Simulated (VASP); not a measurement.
# Nb in VASP: single point with PBEsol

Aim: the single point of Nb with PBEsol.

Program: VASP 6.6.1. These are calculated values, not measurements. Logs are shortened: lines on timing, memory, paths and dates and some standing lists are left out, and cuts for length are marked.

## (1) The cell of the first run

The cell holds a slab with vacuum, 6 atoms: a = 4.907 Å, b = 5.192 Å, c = 18.833 Å, α = 90.00°, β = 90.00°, γ = 90.00°.

## (2) Single point, PBEsol

Contents of POSCAR:

```
Nb
1.0
    4.9074890921      0.0000000000      0.0000000000
    0.0000000000      5.1923512556      0.0000000000
    0.0000000000      0.0000000000     18.8333000000
Nb
6
Direct
    0.3333333330      0.7500000000      0.4247784470
    0.6666666670      0.2500000000      0.4247784470
    0.8333333330      0.7500000000      0.5000000000
    0.1666666670      0.2500000000      0.5000000000
    0.3333333330      0.7500000000      0.5752215530
    0.6666666670      0.2500000000      0.5752215530
```

Contents of INCAR.step1:

```
PREC = Accurate ; ENCUT = 520
EDIFF = 1E-6 ; ISMEAR = -1
SIGMA = 0.1 ; LREAL = F
LASPH = T ; NELM = 60
ALGO = Normal ; ISIF = 2
LWAVE = F ; LCHARG = T
LMAXMIX = 4 ; LDIPOL = T
IDIPOL = 3 ; DIPOL = 0.5 0.5 0.500
GGA = PS ; NBANDS = 48
KPAR = 2
```

Contents of KPOINTS.step1:

```
Automatic mesh
0
Gamma
  8 7 1
```

Contents of INCAR.step2:

```
PREC = Accurate ; ENCUT = 520
EDIFF = 1E-6 ; ISMEAR = -5
SIGMA = 0.1 ; LREAL = F
LASPH = T ; NELM = 60
ALGO = Normal ; ISIF = 2
LWAVE = F ; LCHARG = F
LMAXMIX = 4 ; LDIPOL = T
IDIPOL = 3 ; DIPOL = 0.5 0.5 0.500
GGA = PS ; LORBIT = 10
NEDOS = 1001 ; ICHARG = 11
KPAR = 2
```

Contents of KPOINTS.step2:

```
Automatic mesh
0
Gamma
  12 11 1
```

Potentials or basis: VASP PAW PBE potentials, release 64 (Nb_sv).

Started as:

```bash
> cat potpaw_PBE.64/Nb_sv/POTCAR > POTCAR
> cp INCAR.step1 INCAR
> cp KPOINTS.step1 KPOINTS
> mpirun -np 2 vasp_std > vasp.out
> cp INCAR.step2 INCAR
> cp KPOINTS.step2 KPOINTS
> mpirun -np 2 vasp_std > vasp.out
```

OUTCAR:

```text
PREC = Accurate
   ENCUT = 520
   EDIFF = 1E-6
   ISMEAR = -5
   LREAL = F
   LASPH = T
   NELM = 60
   ISIF = 2
   GGA = PS
   LORBIT = 10
   ICHARG = 11

 ion  position               nearest neighbor table
   1  0.333  0.750  0.425-   5 2.83   3 2.83   3 2.83
   2  0.667  0.250  0.425-   6 2.83   4 2.83   4 2.83
   3  0.833  0.750  0.500-   1 2.83   5 2.83   1 2.83   5 2.83
   4  0.167  0.250  0.500-   2 2.83   6 2.83   2 2.83   6 2.83
   5  0.333  0.750  0.575-   1 2.83   3 2.83   3 2.83
   6  0.667  0.250  0.575-   2 2.83   4 2.83   4 2.83

  LATTYP: Found a simple orthorhombic cell.
 ALAT       =     4.9074890921
 B/A-ratio  =     1.0580464181
 C/A-ratio  =     3.8376651780

  Lattice vectors:

 A1 = (   4.9074890921,   0.0000000000,   0.0000000000)
 A2 = (   0.0000000000,   5.1923512556,   0.0000000000)
 A3 = (   0.0000000000,   0.0000000000,  18.8333000000)

Analysis of symmetry for initial positions (statically):
=====================================================================
 Subroutine PRICEL returns:
 Original cell was already a primitive cell.

 Routine SETGRP: Setting up the symmetry group for a
 simple orthorhombic supercell.

 Subroutine GETGRP returns: Found  8 space group operations
 (whereof  4 operations were pure point group operations)
 out of a pool of  8 trial point group operations.

The static configuration has the point symmetry C_2h.
 The point group associated with its full space group is D_2h.

Analysis of symmetry for dynamics (positions and initial velocities):
=====================================================================
 Subroutine PRICEL returns:
 Original cell was already a primitive cell.

 Routine SETGRP: Setting up the symmetry group for a
 simple orthorhombic supercell.

 Subroutine GETGRP returns: Found  8 space group operations
 (whereof  4 operations were pure point group operations)
 out of a pool of  8 trial point group operations.

The dynamic configuration has the point symmetry C_2h.
 The point group associated with its full space group is D_2h.

 Subroutine INISYM returns: Found  8 space group operations
 (whereof  4 operations are pure point group operations),
 and found     1 'primitive' translations

----------------------------------------------------------------------------------------

                                     Primitive cell

  volume of cell :     479.8990

  direct lattice vectors                    reciprocal lattice vectors
     4.907489092  0.000000000  0.000000000     0.203770193  0.000000000  0.000000000
     0.000000000  5.192351256  0.000000000     0.000000000  0.192590977  0.000000000
     0.000000000  0.000000000 18.833300000     0.000000000  0.000000000  0.053097439

  length of vectors
     4.907489092  5.192351256 18.833300000     0.203770193  0.192590977  0.053097439

  position of ions in fractional coordinates (direct lattice)
     0.333333333  0.750000000  0.424778447
     0.666666667  0.250000000  0.424778447
     0.833333333  0.750000000  0.500000000
     0.166666667  0.250000000  0.500000000
     0.333333333  0.750000000  0.575221553
     0.666666667  0.250000000  0.575221553

  ion indices of the primitive-cell ions
   primitive index   ion index
                 1           1
                 2           2
                 3           3
                 4           4
                 5           5
                 6           6

----------------------------------------------------------------------------------------

 KPOINTS: Automatic mesh

Automatic generation of k-mesh.
 Grid dimensions read from file:
 generate k-points for:   12   11    1

 Generating k-lattice:

  Cartesian coordinates                     Fractional coordinates (reciprocal lattice)
     0.016980849  0.000000000  0.000000000     0.083333333  0.000000000  0.000000000
     0.000000000  0.017508271  0.000000000     0.000000000  0.090909091  0.000000000
     0.000000000  0.000000000  0.053097439     0.000000000  0.000000000  1.000000000

  Length of vectors
     0.016980849  0.017508271  0.053097439

  Shift w.r.t. Gamma in fractional coordinates (k-lattice)
     0.000000000  0.000000000  0.000000000

 TETIRR: Found    378 inequivalent tetrahedra from      792

 Subroutine IBZKPT returns following result:
 ===========================================

 Found     42 irreducible k-points:

 Following reciprocal coordinates:
            Coordinates               Weight
  0.000000  0.000000  0.000000      1.000000
  0.083333  0.000000  0.000000      2.000000
  0.166667  0.000000  0.000000      2.000000
  0.250000  0.000000  0.000000      2.000000
  0.333333  0.000000  0.000000      2.000000
  0.416667  0.000000  0.000000      2.000000
[... 16 lines left out ...]
  0.083333  0.272727  0.000000      4.000000
  0.166667  0.272727  0.000000      4.000000
 [... further k-points ...]
   k-points           NKPTS =     42   k-points in BZ     NKDIM =     42   number of bands    NBANDS=     46
   number of dos      NEDOS =   1001   number of ions     NIONS =      6
   total plane-waves  NPLWV = 201600
   dimension x,y,z NGX =    36 NGY =   40 NGZ =  140
   dimension x,y,z NGXF=    72 NGYF=   80 NGZF=  280
   ions per type =               6
   NGX,Y,Z   is equivalent  to a cutoff of  12.20, 12.81, 12.36 a.u.
   NGXF,Y,Z  is equivalent  to a cutoff of  24.39, 25.61, 24.72 a.u.
 SYSTEM =  unknown system
   PREC   = accura    normal or accurate (medium, high low for compatibility)
   ISTART =      0    job   : 0-new  1-cont  2-samecut
   ICHARG =     11    charge: 1-file 2-atom 10-const
   ISPIN  =      1    spin polarized calculation?
   LNONCOLLINEAR =      F non collinear calculations
   LSORBIT =      F    spin-orbit coupling
   LASPH  =      T    aspherical Exc in radial PAW
   ENCUT  =  520.0 eV  38.22 Ry    6.18 a.u.   9.12  9.65 35.02*2*pi/ulx,y,z
   NELM   =     60;   NELMIN=  2; NELMDL=  0     # of ELM steps
   EDIFF  = 0.1E-05   stopping-criterion for ELM
   LREAL  =      F    real-space projection
[... 7 lines left out ...]
   TEBEG  =    0.0;   TEEND  =   0.0 temperature during run
   PSTRESS=    0.0 pullay stress
   NELECT =      78.0000    total number of electrons
   NUPDOWN=      -1.0000    fix difference up-down
   EMIN   =  10.00;   EMAX   =-10.00  energy-range for DOS
   EFERMI =   0.00;   METHOD = LEGACY
   ISMEAR =    -5;   SIGMA  =   0.10  broadening in eV -4-tet -1-fermi 0-gaus
   EFERMI_NEDOS =   21; number of points for ismear=-14 and -15
   IALGO  =     38    algorithm
   IMIX   =      4    mixing-type and parameters
     AMIX     =   0.40;   BMIX     =  1.00
     AMIX_MAG =   1.60;   BMIX_MAG =  1.00
  volume/ion in A,a.u.               =      79.98       539.75
  Fermi-wavevector in a.u.,A,eV,Ry     =   0.893422  1.688322 10.860198  0.798202
  Thomas-Fermi vector in A             =   2.015497
   LORBIT       =     10    0 simple, 1 ext, 2 COOP (PROOUT), +10 PAW based schemes
   GGA     = PS    functional components
   LHFCALC =     F    Hartree Fock is set to
   AEXX    =    0.0000 exact exchange contribution
   IVDW    =     0    specifies the selected vdW correction
   LEPSILON=     F    determine dielectric tensor
   LRPA    =     F    only Hartree local field effects (RPA)
 non-spin polarized calculation
 Fermi weights with tetrahedron method with Bloechl corrections
  energy-cutoff  :      520.00
  volume of cell :      479.90
 maximum number of plane-waves:     12979

 number of electron      77.9999989 magnetization

 dipolmoment           0.000000      0.000000      0.000000 electrons x Angstroem

 Free energy of the ion-electron system (eV)
  ---------------------------------------------------
  ext. energy  EPLUGINS =         0.00000000
  ---------------------------------------------------
  free energy    TOTEN  =       -56.30354519 eV

  energy without entropy =      -56.30354519  energy(sigma->0) =      -56.30354519

 E-fermi :  -0.1345     XC(G=0):  -4.1125

 val. band max:       -0.1213080858   @ k =   0.2500   0.0909   0.0000
 cond. band min:      -0.1555680302   @ k =   0.0000   0.2727   0.0000
 fundamental gap:     -0.0342599444
 Fermi energy:        -0.1344575496

 k-point     1 :       0.0000    0.0000    0.0000
  band No.  band energies     occupation
      1     -55.0444      2.00000
      2     -54.9677      2.00000
      3     -54.9503      2.00000
      4     -54.9048      2.00000
      5     -54.6808      2.00000
      6     -54.6645      2.00000
[... 38 lines left out ...]
     45       0.7580      0.00000
     46       1.0850      0.00000

 k-point     2 :       0.0833    0.0000    0.0000
  band No.  band energies     occupation
      1     -55.0425      2.00000
      2     -54.9672      2.00000
      3     -54.9503      2.00000
      4     -54.9048      2.00000
      5     -54.6837      2.00000
      6     -54.6642      2.00000
[... 38 lines left out ...]
     45       0.7813      0.00000
     46       0.8461      0.00000

 k-point     3 :       0.1667    0.0000    0.0000
  band No.  band energies     occupation
      1     -55.0369      2.00000
      2     -54.9661      2.00000
      3     -54.9501      2.00000
      4     -54.9049      2.00000
      5     -54.6907      2.00000
      6     -54.6643      2.00000
[... 1018 lines left out ...]
     45       0.9060      0.00000
     46       1.3459      0.00000

 k-point    24 :       0.1667    0.2727    0.0000
  band No.  band energies     occupation
      1     -55.0234      2.00000
      2     -54.9768      2.00000
      3     -54.9423      2.00000
      4     -54.9127      2.00000
      5     -54.6877      2.00000
      6     -54.6704      2.00000
[... 38 lines left out ...]
     45       0.9369      0.00000
     46       1.3516      0.00000

 [... further k-points ...]

------------------------ aborting loop because EDIFF is reached ----------------------------------------

 vacuum level on the upper side and lower side of the slab       (xc-potential included)        -0.110        -0.110

  FORCE on cell =-STRESS in cart. coord.  units (eV):
  Direction    XX          YY          ZZ          XY          YZ          ZX
  --------------------------------------------------------------------------------------
  -------------------------------------------------------------------------------------
  Total      -18.5570906    -12.6037922    -11.3916509      0.0000000      0.0000000      0.0000000
  in kB      -61.9541838    -42.0786680    -38.0318472      0.0000000      0.0000000      0.0000000
  external PRESSURE =     -47.3548997 kB  Pullay stress =       0.0000000 kB

 VOLUME and BASIS-vectors are now :
 -----------------------------------------------------------------------------
  energy-cutoff  :      520.00
  volume of cell :      479.90
      direct lattice vectors                 reciprocal lattice vectors
     4.907489092  0.000000000  0.000000000     0.203770193  0.000000000  0.000000000
     0.000000000  5.192351256  0.000000000     0.000000000  0.192590977  0.000000000
     0.000000000  0.000000000 18.833300000     0.000000000  0.000000000  0.053097439

 POSITION                                       TOTAL-FORCE (eV/Angst)
 -----------------------------------------------------------------------------------
      1.63583      3.89426      7.99998         0.008648     -0.000000      2.183143
      3.27166      1.29809      7.99998        -0.008648     -0.000000      2.183143
      4.08957      3.89426      9.41665        -0.747868     -0.000000     -0.000000
      0.81791      1.29809      9.41665         0.747868      0.000000     -0.000000
      1.63583      3.89426     10.83332         0.008648     -0.000000     -2.183143
      3.27166      1.29809     10.83332        -0.008648      0.000000     -2.183143
 -----------------------------------------------------------------------------------
    total drift:                                0.000000     -0.000000      0.000000

  FREE ENERGIE OF THE ION-ELECTRON SYSTEM (eV)
  ---------------------------------------------------
  free  energy   TOTEN  =       -56.3035451908 eV

  energy  without entropy=      -56.3035451908  energy(sigma->0) =      -56.30354519

 vacuum level on the upper side and lower side of the slab         3.414         3.414

 total charge

# of ion       s       p       d       tot
------------------------------------------
    1        2.221   5.935   2.455  10.610
    2        2.221   5.935   2.455  10.610
    3        2.227   5.983   2.410  10.620
    4        2.227   5.983   2.410  10.620
    5        2.221   5.935   2.455  10.610
    6        2.221   5.935   2.455  10.610
--------------------------------------------------
tot         13.336  35.705  14.638  63.679
```

Wall time 9.6 min (2 MPI ranks of Intel Xeon 6975P-C (Granite Rapids), shared host); peak memory 0.82 GiB.

Results:

| Item | Value |
| --- | --- |
| Valence electrons inside the program's atomic spheres | Nb 10.61, 10.62 (each value once) |

Levels at points of the mesh, in eV from the Fermi level:
```csv
k point,band 36,band 37,band 38,band 39,band 40,band 41,band 42,band 43
"(0.00, 0.00, 0.00)",-0.49,-0.27,-0.16,0.16,0.24,0.28,0.55,0.58
"(0.50, 0.00, 0.00)",-0.57,-0.50,-0.28,-0.15,-0.01,0.46,0.63,0.71
```

Caveat: the PAW data sets were made with another functional, which shifts forces and pressure a little.
